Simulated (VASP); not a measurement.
Here is a VASP 6.6.1 calculation.

The input INCAR:

```
SYSTEM = GaBPN
PREC     = Accurate       ! precision mode
ENCUT    = 520            ! plane-wave cutoff, eV
EDIFF    = 1E-6           ! SCF threshold, eV
ISMEAR   = 0              ! smearing method
SIGMA    = 0.04           ! smearing width, eV
LREAL    = .FALSE.        ! projectors in reciprocal space
LASPH    = .TRUE.         ! aspherical terms in the spheres
NELM     = 120            ! most SCF steps
ALGO     = Normal         ! electronic algorithm
ISIF     = 2              ! what is computed and relaxed
LWAVE    = .FALSE.        ! write WAVECAR
LCHARG   = .FALSE.        ! write CHGCAR
LDIPOL   = .TRUE.       
IDIPOL   = 3            
DIPOL    = 0.5 0.5 0.500
GGA      = PE             ! functional
IVDW     = 12             ! dispersion correction
NBANDS   = 21             ! bands
GGA_COMPAT= .FALSE.      
NELMDL   = -8
```

The input KPOINTS:

```
Automatic mesh
0
G
  12 12 1
  0 0 0
```

File POSCAR:

```
GaBPN
1.0
    3.2060716094      0.0000000000      0.0000000000
   -1.6030358047      2.7765394601      0.0000000000
    0.0000000000      0.0000000000     18.2000000000
Ga N B P
1 1 1 1
Direct
    0.3333333333      0.6666666667      0.4066962474
    0.6666666667      0.3333333333      0.4054566967
    0.3333333333      0.6666666667      0.5940499791
    0.0000000000      0.0000000000      0.5937970767
```

Potentials or basis: VASP PAW PBE potentials, release 64 (Ga_d, N, B, P).

The run is started by

```bash
$ cat potpaw_PBE.64/Ga_d/POTCAR potpaw_PBE.64/N/POTCAR potpaw_PBE.64/B/POTCAR potpaw_PBE.64/P/POTCAR > POTCAR
$ mpirun -np 1 vasp_std > vasp.out
```

Task: What does it give for the dispersion energy per atom?

Result: -0.159 eV.

Task: What does it give for the band gap on the k mesh?

Result: 0.76 eV.

Caveat: semilocal functionals underestimate gaps, and a narrow one can read as zero.

The PBE+D3(BJ) single point behind this (4 atoms in its input) took 2.2 min of wall time on one MPI rank of virtual AMD Turin. The host was shared with other jobs.
